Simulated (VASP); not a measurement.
# Cs2TlVAs6 (Fm-3m) in VASP: single point with r2SCAN

Aim: the single point of Cs2TlVAs6 with r2SCAN.

Everything below comes from runs of VASP 6.6.1. Logs are shortened: lines on timing, memory, paths and dates and some standing lists are left out, and cuts for length are marked.

## (1) The cell of the first run

Symmetry: Fm-3m, No. 225, cubic system. Conventional cell: a = 10.176 Å, b = 10.176 Å, c = 10.176 Å, α = 90.00°, β = 90.00°, γ = 90.00°. Within 3.1 Å of V (site symmetry m-3m) lie 6 As at 2.32 Å. Within 3.1 Å of As (site symmetry 4mm) lie 1 V at 2.32 Å and 1 Tl at 2.76 Å. Cs (site symmetry -43m) has 12 As at 3.60 Å and 4 V at 4.41 Å and 4 Tl at 4.41 Å within 4.7 Å. Within 3.6 Å of Tl (site symmetry m-3m) lie 6 As at 2.76 Å.

## (2) Single point, r2SCAN

Contents of POSCAR:

```
Cs2TlVAs6
1.0
    0.0000000000      5.0879230000      5.0879230000
    5.0879230000      0.0000000000      5.0879230000
    5.0879230000      5.0879230000      0.0000000000
V As Cs Tl
1 6 2 1
Direct
    0.0000000000      0.0000000000      0.0000000000
    0.7716324079      0.2283675921      0.2283675921
    0.2283675921      0.7716324079      0.2283675921
    0.2283675921      0.7716324079      0.7716324079
    0.7716324079      0.2283675921      0.7716324079
    0.2283675921      0.2283675921      0.7716324079
    0.7716324079      0.7716324079      0.2283675921
    0.2500000000      0.2500000000      0.2500000000
    0.7500000000      0.7500000000      0.7500000000
    0.5000000000      0.5000000000      0.5000000000
```

Contents of INCAR.step1:

```
ALGO = Normal
EDIFF = 1E-4
ENCUT = 520
GGA = PE
ISMEAR = 0
LASPH = True
LCHARG = False
LREAL = False
LWAVE = True
NBANDS = 48
NELM = 100
PREC = Accurate
SIGMA = 0.1008
```

Contents of INCAR.step2:

```
ALGO = Normal
EDIFF = 1E-6
ENCUT = 520
ISIF = 2
ISMEAR = 0
ISTART = 1
LASPH = True
LCHARG = False
LMIXTAU = True
LREAL = False
LWAVE = False
METAGGA = R2SCAN
NBANDS = 48
NELM = 100
PREC = Accurate
SIGMA = 0.1008
```

Contents of KPOINTS:

```
k-points
0
Gamma
  6 6 6
```

Potentials or basis: VASP PAW PBE potentials, release 64 (V_sv, As, Cs_sv, Tl_d).

Started as:

```sh
> cat potpaw_PBE.64/V_sv/POTCAR potpaw_PBE.64/As/POTCAR potpaw_PBE.64/Cs_sv/POTCAR potpaw_PBE.64/Tl_d/POTCAR > POTCAR
> cp INCAR.step1 INCAR
> mpirun -np 1 vasp_std > vasp.out
> cp INCAR.step2 INCAR
> mpirun -np 1 vasp_std > vasp.out
```

OUTCAR:

```text
EDIFF = 1E-6
   ENCUT = 520
   ISIF = 2
   ISMEAR = 0
   ISTART = 1
   LASPH = True
   LREAL = False
   METAGGA = R2SCAN
   NELM = 100
   PREC = Accurate

 ion  position               nearest neighbor table
   1  0.000  0.000  0.000-   2 2.32   3 2.32   4 2.32   5 2.32   6 2.32   7 2.32
   2  0.772  0.228  0.228-   1 2.32  10 2.76
   3  0.228  0.772  0.228-   1 2.32  10 2.76
   4  0.228  0.772  0.772-   1 2.32  10 2.76
   5  0.772  0.228  0.772-   1 2.32  10 2.76
   6  0.228  0.228  0.772-   1 2.32  10 2.76
   7  0.772  0.772  0.228-   1 2.32  10 2.76
   8  0.250  0.250  0.250-
   9  0.750  0.750  0.750-
  10  0.500  0.500  0.500-   2 2.76   3 2.76   4 2.76   5 2.76   6 2.76   7 2.76

  LATTYP: Found a face centered cubic cell.
 ALAT       =    10.1758460000

  Lattice vectors:

 A1 = (   0.0000000000,   5.0879230000,   5.0879230000)
 A2 = (   5.0879230000,   0.0000000000,   5.0879230000)
 A3 = (   5.0879230000,   5.0879230000,   0.0000000000)

Analysis of symmetry for initial positions (statically):
=====================================================================
 Subroutine PRICEL returns:
 Original cell was already a primitive cell.

 Routine SETGRP: Setting up the symmetry group for a
 face centered cubic supercell.

 Subroutine GETGRP returns: Found 48 space group operations
 (whereof 48 operations were pure point group operations)
 out of a pool of 48 trial point group operations.

The static configuration has the point symmetry O_h .

Analysis of symmetry for dynamics (positions and initial velocities):
=====================================================================
 Subroutine PRICEL returns:
 Original cell was already a primitive cell.

 Routine SETGRP: Setting up the symmetry group for a
 face centered cubic supercell.

 Subroutine GETGRP returns: Found 48 space group operations
 (whereof 48 operations were pure point group operations)
 out of a pool of 48 trial point group operations.

The dynamic configuration has the point symmetry O_h .

 Subroutine INISYM returns: Found 48 space group operations
 (whereof 48 operations are pure point group operations),
 and found     1 'primitive' translations

----------------------------------------------------------------------------------------

                                     Primitive cell

  volume of cell :     263.4217

  direct lattice vectors                    reciprocal lattice vectors
     0.000000000  5.087923000  5.087923000    -0.098271927  0.098271927  0.098271927
     5.087923000  0.000000000  5.087923000     0.098271927 -0.098271927  0.098271927
     5.087923000  5.087923000  0.000000000     0.098271927  0.098271927 -0.098271927

  length of vectors
     7.195409711  7.195409711  7.195409711     0.170211971  0.170211971  0.170211971

  position of ions in fractional coordinates (direct lattice)
     0.000000000  0.000000000  0.000000000
     0.771632408  0.228367592  0.228367592
     0.228367592  0.771632408  0.228367592
     0.228367592  0.771632408  0.771632408
     0.771632408  0.228367592  0.771632408
     0.228367592  0.228367592  0.771632408
     0.771632408  0.771632408  0.228367592
     0.250000000  0.250000000  0.250000000
     0.750000000  0.750000000  0.750000000
     0.500000000  0.500000000  0.500000000

  ion indices of the primitive-cell ions
   primitive index   ion index
                 1           1
                 2           2
                 3           3
                 4           4
                 5           5
                 6           6
                 7           7
                 8           8
                 9           9
                10          10

----------------------------------------------------------------------------------------

 KPOINTS: k-points

Automatic generation of k-mesh.
 Grid dimensions read from file:
 generate k-points for:    6    6    6

 Generating k-lattice:

  Cartesian coordinates                     Fractional coordinates (reciprocal lattice)
    -0.016378655  0.016378655  0.016378655     0.166666667  0.000000000  0.000000000
     0.016378655 -0.016378655  0.016378655     0.000000000  0.166666667  0.000000000
     0.016378655  0.016378655 -0.016378655     0.000000000  0.000000000  0.166666667

  Length of vectors
     0.028368662  0.028368662  0.028368662

  Shift w.r.t. Gamma in fractional coordinates (k-lattice)
     0.000000000  0.000000000  0.000000000

 Subroutine IBZKPT returns following result:
 ===========================================

 Found     16 irreducible k-points:

 Following reciprocal coordinates:
            Coordinates               Weight
  0.000000  0.000000  0.000000      1.000000
  0.166667  0.000000  0.000000      8.000000
  0.333333  0.000000  0.000000      8.000000
  0.500000  0.000000  0.000000      4.000000
  0.166667  0.166667  0.000000      6.000000
  0.333333  0.166667  0.000000     24.000000
[... 8 lines left out ...]
 -0.333333  0.333333  0.166667     24.000000
 -0.333333  0.500000  0.166667     12.000000
   k-points           NKPTS =     16   k-points in BZ     NKDIM =     16   number of bands    NBANDS=     48
   number of dos      NEDOS =    301   number of ions     NIONS =     10
   total plane-waves  NPLWV = 157464
   dimension x,y,z NGX =    54 NGY =   54 NGZ =   54
   dimension x,y,z NGXF=   108 NGYF=  108 NGZF=  108
   ions per type =               1   6   2   1
   NGX,Y,Z   is equivalent  to a cutoff of  12.48, 12.48, 12.48 a.u.
   NGXF,Y,Z  is equivalent  to a cutoff of  24.95, 24.95, 24.95 a.u.
 SYSTEM =  unknown system
   PREC   = accura    normal or accurate (medium, high low for compatibility)
   ISTART =      1    job   : 0-new  1-cont  2-samecut
   ICHARG =      0    charge: 1-file 2-atom 10-const
   ISPIN  =      1    spin polarized calculation?
   LNONCOLLINEAR =      F non collinear calculations
   LSORBIT =      F    spin-orbit coupling
   LASPH  =      T    aspherical Exc in radial PAW
   ENCUT  =  520.0 eV  38.22 Ry    6.18 a.u.  13.38 13.38 13.38*2*pi/ulx,y,z
   NELM   =    100;   NELMIN=  2; NELMDL=  0     # of ELM steps
   EDIFF  = 0.1E-05   stopping-criterion for ELM
   LREAL  =      F    real-space projection
[... 7 lines left out ...]
   TEBEG  =    0.0;   TEEND  =   0.0 temperature during run
   PSTRESS=    0.0 pullay stress
   NELECT =      74.0000    total number of electrons
   NUPDOWN=      -1.0000    fix difference up-down
   EMIN   =  10.00;   EMAX   =-10.00  energy-range for DOS
   EFERMI =   0.00;   METHOD = LEGACY
   ISMEAR =     0;   SIGMA  =   0.10  broadening in eV -4-tet -1-fermi 0-gaus
   EFERMI_NEDOS =   21; number of points for ismear=-14 and -15
   IALGO  =     38    algorithm
   IMIX   =      4    mixing-type and parameters
     AMIX     =   0.40;   BMIX     =  1.00
     AMIX_MAG =   1.60;   BMIX_MAG =  1.00
  volume/ion in A,a.u.               =      26.34       177.77
  Fermi-wavevector in a.u.,A,eV,Ry     =   1.072181  2.026129 15.640885  1.149573
  Thomas-Fermi vector in A             =   2.207944
   LORBIT       =      0    0 simple, 1 ext, 2 COOP (PROOUT), +10 PAW based schemes
   METAGGA = R2SCAN    functional components
   LHFCALC =     F    Hartree Fock is set to
   AEXX    =    0.0000 exact exchange contribution
   IVDW    =     0    specifies the selected vdW correction
   LEPSILON=     F    determine dielectric tensor
   LRPA    =     F    only Hartree local field effects (RPA)
 non-spin polarized calculation
 Gauss-broadening in eV      SIGMA  =   0.10
  energy-cutoff  :      520.00
  volume of cell :      263.42
 maximum number of plane-waves:      7150
 NGX is ok and might be reduce to    54

 number of electron      74.0000016 magnetization

 Free energy of the ion-electron system (eV)
  ---------------------------------------------------
  ext. energy  EPLUGINS =         0.00000000
  ---------------------------------------------------
  free energy    TOTEN  =      -203.28883088 eV

  energy without entropy =     -203.26089144  energy(sigma->0) =     -203.27486116

 E-fermi :   4.0463     XC(G=0): -10.0336

 val. band max:        4.0376933278   @ k =  -0.3333   0.3333   0.1667
 cond. band min:       4.1524884569   @ k =   0.3333   0.3333   0.0000
 fundamental gap:      0.1147951291
 Fermi energy:         4.0462936008

 k-point     1 :       0.0000    0.0000    0.0000
  band No.  band energies     occupation
      1     -63.2145      2.00000
      2     -36.0197      2.00000
      3     -36.0197      2.00000
      4     -36.0197      2.00000
      5     -18.0112      2.00000
      6     -17.9765      2.00000
[... 40 lines left out ...]
     47       7.7443      0.00000
     48       9.0013      0.00000

 k-point     2 :       0.1667    0.0000    0.0000
  band No.  band energies     occupation
      1     -63.2145      2.00000
      2     -36.0197      2.00000
      3     -36.0197      2.00000
      4     -36.0197      2.00000
      5     -18.0085      2.00000
      6     -17.9785      2.00000
[... 40 lines left out ...]
     47       7.8278      0.00000
     48       8.3119      0.00000

 k-point     3 :       0.3333    0.0000    0.0000
  band No.  band energies     occupation
      1     -63.2145      2.00000
      2     -36.0197      2.00000
      3     -36.0197      2.00000
      4     -36.0197      2.00000
      5     -18.0014      2.00000
      6     -17.9841      2.00000
[... 40 lines left out ...]
     47       7.2459      0.00000
     48       8.8015      0.00000

 k-point     4 :       0.5000    0.0000    0.0000
  band No.  band energies     occupation
      1     -63.2145      2.00000
      2     -36.0197      2.00000
      3     -36.0197      2.00000
      4     -36.0197      2.00000
      5     -17.9924      2.00000
      6     -17.9923      2.00000
[... 550 lines left out ...]
     47       8.0530      0.00000
     48       9.3539      0.00000

 k-point    15 :      -0.3333    0.3333    0.1667
  band No.  band energies     occupation
      1     -63.2145      2.00000
      2     -36.0197      2.00000
      3     -36.0197      2.00000
      4     -36.0197      2.00000
      5     -17.9920      2.00000
      6     -17.9919      2.00000
[... 40 lines left out ...]
     47       8.7015      0.00000
     48       9.4203      0.00000

 k-point    16 :      -0.3333    0.5000    0.1667
  band No.  band energies     occupation
      1     -63.2145      2.00000
      2     -36.0197      2.00000
      3     -36.0197      2.00000
      4     -36.0197      2.00000
      5     -17.9946      2.00000
      6     -17.9890      2.00000
[... 40 lines left out ...]
     47       9.6222      0.00000
     48       9.7877      0.00000

------------------------ aborting loop because EDIFF is reached ----------------------------------------

  FORCE on cell =-STRESS in cart. coord.  units (eV):
  Direction    XX          YY          ZZ          XY          YZ          ZX
  --------------------------------------------------------------------------------------
  -------------------------------------------------------------------------------------
  Total       10.1034603     10.1034603     10.1034603      0.0000000      0.0000000      0.0000000
  in kB       61.4510259     61.4510259     61.4510259      0.0000000      0.0000000      0.0000000
  external PRESSURE =      61.4510259 kB  Pullay stress =       0.0000000 kB

 VOLUME and BASIS-vectors are now :
 -----------------------------------------------------------------------------
  energy-cutoff  :      520.00
  volume of cell :      263.42
      direct lattice vectors                 reciprocal lattice vectors
     0.000000000  5.087923000  5.087923000    -0.098271927  0.098271927  0.098271927
     5.087923000  0.000000000  5.087923000     0.098271927 -0.098271927  0.098271927
     5.087923000  5.087923000  0.000000000     0.098271927  0.098271927 -0.098271927

 POSITION                                       TOTAL-FORCE (eV/Angst)
 -----------------------------------------------------------------------------------
      0.00000      0.00000      0.00000         0.000000     -0.000000      0.000000
      2.32383      5.08792      5.08792        -0.008649     -0.000000      0.000000
      5.08792      2.32383      5.08792         0.000000     -0.008649      0.000000
      7.85201      5.08792      5.08792         0.008649     -0.000000      0.000000
      5.08792      7.85201      5.08792         0.000000      0.008649      0.000000
      5.08792      5.08792      2.32383         0.000000     -0.000000     -0.008649
      5.08792      5.08792      7.85201         0.000000     -0.000000      0.008649
      2.54396      2.54396      2.54396         0.000000     -0.000000      0.000000
      7.63188      7.63188      7.63188        -0.000000     -0.000000     -0.000000
      5.08792      5.08792      5.08792         0.000000     -0.000000      0.000000
 -----------------------------------------------------------------------------------
    total drift:                               -0.000000      0.000000     -0.000000

  FREE ENERGIE OF THE ION-ELECTRON SYSTEM (eV)
  ---------------------------------------------------
  free  energy   TOTEN  =      -203.2888308795 eV

  energy  without entropy=     -203.2608914423  energy(sigma->0) =     -203.27486116
```

Wall time 32 min (1 thread of Intel Xeon 8481C, shared host); peak memory 0.57 GiB.

What came out:

* Free energy: -203.2888 eV
* Pressure: 6.1 GPa
* Largest force: 0.009 eV/Å
* Band gap on the k mesh: zero (bands 37 and 38 overlap by 1.29 eV)

Forces on the atoms (eV/Å):
```
V    0.000  0.000  0.000
As  -0.009  0.000  0.000
As   0.000 -0.009  0.000
As   0.009  0.000  0.000
As   0.000  0.009  0.000
As   0.000  0.000 -0.009
As   0.000  0.000  0.009
Cs   0.000  0.000  0.000
Cs   0.000  0.000  0.000
Tl   0.000  0.000  0.000
```

Levels at points of the mesh, in eV from the Fermi level:
```csv
k point,band 33,band 34,band 35,band 36,band 37,band 38,band 39,band 40
"(0.00, 0.00, 0.00)",-0.35,-0.35,-0.35,-0.16,0.84,0.84,0.84,1.03
"(0.50, 0.00, 0.00)",-1.94,-1.27,-1.27,0.13,0.24,0.24,0.85,0.88
"(0.50, 0.50, 0.00)",-1.48,-1.36,-0.77,-0.77,-0.57,-0.26,-0.26,0.19
```

Caveat: the cell stands under pressure; the PAW data sets were made with another functional, which shifts forces and pressure a little; spin-orbit coupling is left out, which moves the levels of the heavy elements.

The gap in the log of VASP goes by the Fermi energy; the results here count the filled bands.